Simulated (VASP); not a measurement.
Input of a VASP 6.6.1 run:

INCAR

```
PREC = Accurate
ENCUT = 520
EDIFF = 1E-8
ISMEAR = 0
SIGMA = 0.15
LREAL = F
LASPH = T
NELM = 100
ALGO = Normal
ISIF = 2
LWAVE = F
LCHARG = T
GGA = CA
NBANDS = 23
IBRION = 8
NSW = 1
KPAR = 2
```

File KPOINTS:

```
Automatic mesh
0
Gamma
  14 14 10
```

File POSCAR:

```
HfN
1.0
    0.0000000000     -2.2339756809     -2.2339756809
    0.0000000000      2.2339756809     -2.2339756809
    4.4679513618      0.0000000000      0.0000000000
Hf N
2 2
Direct
    0.5000000000      0.5000000000      0.5000000000
    0.0000000000      0.0000000000      0.0000000000
    0.5000000000      0.5000000000      0.0000000000
    0.0000000000      0.0000000000      0.5000000000
```

Potentials or basis: VASP PAW LDA potentials, release 64 (Hf_pv, N).

Run with:

```bash
$ cat potpaw_LDA.64/Hf_pv/POTCAR potpaw_LDA.64/N/POTCAR > POTCAR
$ mpirun -np 2 vasp_std > vasp.out
```

Predict the highest phonon frequency at Γ.

522 cm⁻¹.

Phonon frequencies in cm⁻¹ (negative: imaginary):
```csv
q point,frequencies
"(0.000, 0.000, 0.000)",0 0 0 151 151 178 498 514 521 521 522 522
```

Caveat: the cell stands under pressure or tension, which shifts response properties.

Time and hardware: the LDA phonon run behind this took 6.3 min of wall time on 2 MPI ranks of AMD EPYC 9R45 (Zen 5). The host was shared with other jobs, which can slow a run.
